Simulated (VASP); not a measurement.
A run of VASP 6.6.1 is set up as follows.

INCAR

```
SYSTEM = CaMg
  PREC = Accurate
  ENCUT = 600
  EDIFF = 1E-6
  ISMEAR = 0
  SIGMA = 0.1
  LREAL = .FALSE.
  LASPH = .TRUE.
  NELM = 120
  ALGO = Normal
  ISIF = 2
  LWAVE = .FALSE.
  LCHARG = .FALSE.
  NBANDS = 20
  GGA_COMPAT = .FALSE.
```

Contents of KPOINTS:

```
regular mesh
0
G
  7 7 2
  0 0 0
```

POSCAR

```
CaMg
1.0
    3.5364613710      0.0000000000      0.0000000000
   -1.7682306855      3.0626653868      0.0000000000
    0.0000000000      0.0000000000     11.1139253775
Ca Mg
2 2
Direct
    0.0000000000      0.0000000000      0.0000000000
    0.0000000000      0.0000000000      0.5000000000
    0.3333333333      0.6666666667      0.2500000000
    0.6666666667      0.3333333333      0.7500000000
```

Potentials or basis: VASP PAW LDA potentials, release 64 (Ca_sv, Mg).

Launch:

```sh
$ cat potpaw_LDA.64/Ca_sv/POTCAR potpaw_LDA.64/Mg/POTCAR > POTCAR
$ mpirun -np 1 vasp_std > vasp.out
```

(1) Predict the pressure.

(2) Predict the band gap on the k mesh.

Answers

(1) -0.2 GPa.

(2) zero (bands 12 and 13 overlap by 0.56 eV).

The LDA single point behind this (4 atoms in its input) needed 51 s of wall time on one MPI rank of Intel Xeon (Emerald Rapids). The host was shared, so the time is rough.
